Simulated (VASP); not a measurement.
# Au (Pm-3m) in VASP: notebook

The runs below take Au through electric field gradients, with PBE.

Program: VASP 6.6.1. These are calculated values, not measurements. Logs are shortened: lines on timing, memory, paths and dates and some standing lists are left out, and cuts for length are marked.

### 1 The cell of the first run

It takes space group Pm-3m (No. 221, cubic). Conventional cell: a = 2.775 Å, b = 2.775 Å, c = 2.775 Å, α = 90.00°, β = 90.00°, γ = 90.00°. Within 3.7 Å of Au (site symmetry m-3m) lie 6 Au at 2.78 Å.

### 2 Electric field gradients, PBE (volume scaled by 1.03)

Input file INCAR:

```
SYSTEM = Au
PREC = Accurate
ENCUT = 400
EDIFF = 1E-8
ISMEAR = -1
SIGMA = 0.08
LREAL = .FALSE.
LASPH = .TRUE.
NELM = 120
ALGO = Normal
ISIF = 2
LWAVE = .FALSE.
LCHARG = .FALSE.
GGA = PE
LEFG = .TRUE.
NBANDS = 12
GGA_COMPAT = .FALSE.
```

Input file KPOINTS:

```
Automatic mesh
0
G
  12 12 12
  0 0 0
```

Input file POSCAR:

```
Au
1.0
    2.7750897184      0.0000000000      0.0000000000
    0.0000000000      2.7750897184      0.0000000000
    0.0000000000      0.0000000000      2.7750897184
Au
1
Direct
    0.0000000000      0.0000000000      0.0000000000
```

Potentials or basis: VASP PAW PBE potentials, release 64 (Au).

Launch:

```console
> cat potpaw_PBE.64/Au/POTCAR > POTCAR
> mpirun -np 1 vasp_std > vasp.out
```

OUTCAR:

```text
SYSTEM = Au
   PREC = Accurate
   ENCUT = 400
   EDIFF = 1E-8
   ISMEAR = -1
   LREAL = .FALSE.
   LASPH = .TRUE.
   NELM = 120
   ISIF = 2
   GGA = PE

 ion  position               nearest neighbor table
   1  0.000  0.000  0.000-

  LATTYP: Found a simple cubic cell.
 ALAT       =     2.7750897184

  Lattice vectors:

 A1 = (   2.7750897184,   0.0000000000,   0.0000000000)
 A2 = (   0.0000000000,   2.7750897184,   0.0000000000)
 A3 = (   0.0000000000,   0.0000000000,   2.7750897184)

Analysis of symmetry for initial positions (statically):
=====================================================================
 Subroutine PRICEL returns:
 Original cell was already a primitive cell.

 Routine SETGRP: Setting up the symmetry group for a
 simple cubic supercell.

 Subroutine GETGRP returns: Found 48 space group operations
 (whereof 48 operations were pure point group operations)
 out of a pool of 48 trial point group operations.

The static configuration has the point symmetry O_h .

Analysis of symmetry for dynamics (positions and initial velocities):
=====================================================================
 Subroutine PRICEL returns:
 Original cell was already a primitive cell.

 Routine SETGRP: Setting up the symmetry group for a
 simple cubic supercell.

 Subroutine GETGRP returns: Found 48 space group operations
 (whereof 48 operations were pure point group operations)
 out of a pool of 48 trial point group operations.

The dynamic configuration has the point symmetry O_h .

 Subroutine INISYM returns: Found 48 space group operations
 (whereof 48 operations are pure point group operations),
 and found     1 'primitive' translations

----------------------------------------------------------------------------------------

                                     Primitive cell

  volume of cell :      21.3713

  direct lattice vectors                    reciprocal lattice vectors
     2.775089718  0.000000000  0.000000000     0.360348710  0.000000000  0.000000000
     0.000000000  2.775089718  0.000000000     0.000000000  0.360348710  0.000000000
     0.000000000  0.000000000  2.775089718     0.000000000  0.000000000  0.360348710

  length of vectors
     2.775089718  2.775089718  2.775089718     0.360348710  0.360348710  0.360348710

  position of ions in fractional coordinates (direct lattice)
     0.000000000  0.000000000  0.000000000

  ion indices of the primitive-cell ions
   primitive index   ion index
                 1           1

----------------------------------------------------------------------------------------

 KPOINTS: Automatic mesh

Automatic generation of k-mesh.
 Grid dimensions read from file:
 generate k-points for:   12   12   12

 Generating k-lattice:

  Cartesian coordinates                     Fractional coordinates (reciprocal lattice)
     0.030029059  0.000000000  0.000000000     0.083333333  0.000000000  0.000000000
     0.000000000  0.030029059  0.000000000     0.000000000  0.083333333  0.000000000
     0.000000000  0.000000000  0.030029059     0.000000000  0.000000000  0.083333333

  Length of vectors
     0.030029059  0.030029059  0.030029059

  Shift w.r.t. Gamma in fractional coordinates (k-lattice)
     0.000000000  0.000000000  0.000000000

 Subroutine IBZKPT returns following result:
 ===========================================

 Found     84 irreducible k-points:

 Following reciprocal coordinates:
            Coordinates               Weight
  0.000000  0.000000  0.000000      1.000000
  0.083333  0.000000  0.000000      6.000000
  0.166667  0.000000  0.000000      6.000000
  0.250000  0.000000  0.000000      6.000000
  0.333333  0.000000  0.000000      6.000000
  0.416667  0.000000  0.000000      6.000000
[... 16 lines left out ...]
  0.333333  0.333333  0.000000     12.000000
  0.416667  0.333333  0.000000     24.000000
 [... further k-points ...]
   k-points           NKPTS =     84   k-points in BZ     NKDIM =     84   number of bands    NBANDS=     12
   number of dos      NEDOS =    301   number of ions     NIONS =      1
   total plane-waves  NPLWV =   5832
   dimension x,y,z NGX =    18 NGY =   18 NGZ =   18
   dimension x,y,z NGXF=    36 NGYF=   36 NGZF=   36
   ions per type =               1
   NGX,Y,Z   is equivalent  to a cutoff of  10.78, 10.78, 10.78 a.u.
   NGXF,Y,Z  is equivalent  to a cutoff of  21.57, 21.57, 21.57 a.u.
 SYSTEM =  Au
   PREC   = accura    normal or accurate (medium, high low for compatibility)
   ISTART =      0    job   : 0-new  1-cont  2-samecut
   ICHARG =      2    charge: 1-file 2-atom 10-const
   ISPIN  =      1    spin polarized calculation?
   LNONCOLLINEAR =      F non collinear calculations
   LSORBIT =      F    spin-orbit coupling
   LASPH  =      T    aspherical Exc in radial PAW
   ENCUT  =  400.0 eV  29.40 Ry    5.42 a.u.   4.53  4.53  4.53*2*pi/ulx,y,z
   NELM   =    120;   NELMIN=  2; NELMDL= -5     # of ELM steps
   EDIFF  = 0.1E-07   stopping-criterion for ELM
   LREAL  =      F    real-space projection
   EDIFFG = 0.1E-06   stopping-criterion for IOM
   NSW    =      0    number of steps for IOM
   IBRION =     -1    ionic relax: 0-MD 1-quasi-New 2-CG
   NFREE  =      0    steps in history (QN), initial steepest desc. (CG)
   ISIF   =      2    stress and relaxation
   ISYM   =      2    0-nonsym 1-usesym 2-fastsym
   POTIM  = 0.5000    time-step for ionic-motion
   TEBEG  =    0.0;   TEEND  =   0.0 temperature during run
   PSTRESS=    0.0 pullay stress
   NELECT =      11.0000    total number of electrons
   NUPDOWN=      -1.0000    fix difference up-down
   EMIN   =  10.00;   EMAX   =-10.00  energy-range for DOS
   EFERMI =   0.00;   METHOD = LEGACY
   ISMEAR =    -1;   SIGMA  =   0.08  broadening in eV -4-tet -1-fermi 0-gaus
   EFERMI_NEDOS =   21; number of points for ismear=-14 and -15
   IALGO  =     38    algorithm
   IMIX   =      4    mixing-type and parameters
     AMIX     =   0.40;   BMIX     =  1.00
     AMIX_MAG =   1.60;   BMIX_MAG =  1.00
  volume/ion in A,a.u.               =      21.37       144.22
  Fermi-wavevector in a.u.,A,eV,Ry     =   1.311984  2.479291 23.419753  1.721303
  Thomas-Fermi vector in A             =   2.442408
   LORBIT       =      0    0 simple, 1 ext, 2 COOP (PROOUT), +10 PAW based schemes
   GGA     = PE    functional components
   LHFCALC =     F    Hartree Fock is set to
   AEXX    =    0.0000 exact exchange contribution
   IVDW    =     0    specifies the selected vdW correction
   LEPSILON=     F    determine dielectric tensor
   LRPA    =     F    only Hartree local field effects (RPA)
 non-spin polarized calculation
  energy-cutoff  :      400.00
  volume of cell :       21.37
 maximum number of plane-waves:       402
   NGX =  9   NGY =  9   NGZ =  9

 number of electron      10.9999997 magnetization

 Free energy of the ion-electron system (eV)
  ---------------------------------------------------
  ext. energy  EPLUGINS =         0.00000000
  ---------------------------------------------------
  free energy    TOTEN  =        -3.01822406 eV

  energy without entropy =       -3.01139289  energy(sigma->0) =       -3.01480847

 E-fermi :   5.9213     XC(G=0): -11.2609

 val. band max:        5.8598122445   @ k =   0.4167   0.2500   0.0000
 cond. band min:       5.9584136755   @ k =   0.4167   0.1667   0.1667
 fundamental gap:      0.0986014310
 Fermi energy:         5.9212795631

 k-point     1 :       0.0000    0.0000    0.0000
  band No.  band energies     occupation
      1      -1.6133      2.00000
      2       0.4881      2.00000
      3       0.4881      2.00000
      4       4.4509      2.00000
      5       4.4509      2.00000
      6       4.4509      2.00000
      7      19.5734      0.00000
      8      19.5734      0.00000
      9      19.5734      0.00000
     10      24.2386      0.00000
     11      26.6408      0.00000
     12      26.6408      0.00000

 k-point     2 :       0.0833    0.0000    0.0000
  band No.  band energies     occupation
      1      -1.4507      2.00000
      2       0.5121      2.00000
      3       0.6141      2.00000
      4       4.3474      2.00000
      5       4.3474      2.00000
      6       4.4593      2.00000
      7      18.2663      0.00000
      8      19.8381      0.00000
      9      19.8381      0.00000
     10      24.8897      0.00000
     11      26.1530      0.00000
     12      27.5073      0.00000
[... 316 lines left out ...]
 k-point    24 :       0.4167    0.3333    0.0000
  band No.  band energies     occupation
      1       0.9687      2.00000
      2       1.1180      2.00000
      3       3.3566      2.00000
      4       3.6117      2.00000
      5       3.8348      2.00000
      6       6.4744      0.00199
      7      10.7683      0.00000
      8      15.2271      0.00000
      9      19.4308      0.00000
     10      25.3080      0.00000
     11      27.6466      0.00000
     12      27.8117      0.00000

 [... further k-points ...]

------------------------ aborting loop because EDIFF is reached ----------------------------------------

  FORCE on cell =-STRESS in cart. coord.  units (eV):
  Direction    XX          YY          ZZ          XY          YZ          ZX
  --------------------------------------------------------------------------------------
  -------------------------------------------------------------------------------------
  Total       -0.3969581     -0.3969581     -0.3969581     -0.0000000     -0.0000000      0.0000000
  in kB      -29.7593970    -29.7593970    -29.7593970     -0.0000000     -0.0000000      0.0000000
  external PRESSURE =     -29.7593970 kB  Pullay stress =       0.0000000 kB

 VOLUME and BASIS-vectors are now :
 -----------------------------------------------------------------------------
  energy-cutoff  :      400.00
  volume of cell :       21.37
      direct lattice vectors                 reciprocal lattice vectors
     2.775089718  0.000000000  0.000000000     0.360348710  0.000000000  0.000000000
     0.000000000  2.775089718  0.000000000     0.000000000  0.360348710  0.000000000
     0.000000000  0.000000000  2.775089718     0.000000000  0.000000000  0.360348710

 POSITION                                       TOTAL-FORCE (eV/Angst)
 -----------------------------------------------------------------------------------
      0.00000      0.00000      0.00000         0.000000      0.000000      0.000000
 -----------------------------------------------------------------------------------
    total drift:                               -0.000000      0.000000      0.000000

  FREE ENERGIE OF THE ION-ELECTRON SYSTEM (eV)
  ---------------------------------------------------
  free  energy   TOTEN  =        -3.0182240552 eV

  energy  without entropy=       -3.0113928943  energy(sigma->0) =       -3.01480847

 Electric field gradients (V/A^2)
---------------------------------------------------------------------
 ion       V_xx      V_yy      V_zz      V_xy      V_xz      V_yz
---------------------------------------------------------------------
   1      -0.000    -0.000     0.000     0.000    -0.000    -0.000
---------------------------------------------------------------------

 Electric field gradients after diagonalization (V/A^2)
 (convention: |V_zz| > |V_xx| > |V_yy|)
----------------------------------------------------------------------
 ion       V_xx      V_yy      V_zz     asymmetry (V_yy - V_xx)/ V_zz
----------------------------------------------------------------------
   1      -0.000    -0.000     0.000       0.384
----------------------------------------------------------------------

           NMR quadrupolar parameters

 Cq : quadrupolar parameter    Cq=e*Q*V_zz/h
 eta: asymmetry parameters     (V_yy - V_xx)/ V_zz
 Q  : nuclear electric quadrupole moment in mb (millibarn)
----------------------------------------------------------------------
 ion       Cq(MHz)       eta       Q (mb)
----------------------------------------------------------------------
   1       0.000       0.384       1.000
----------------------------------------------------------------------
```

Wall time 7.1 s (1 thread of Intel Xeon Platinum 8488C (Sapphire Rapids), shared host); peak memory 0.12 GiB.

Results:

- Free energy: -3.0182 eV
- Pressure: -3.0 GPa

Caveat: without QUAD_EFG the Cq values of the log hold for a quadrupole moment of 1 mb, not for the nuclei; spin-orbit coupling is left out, which moves the levels of the heavy elements.

[end of part 1 of 2]
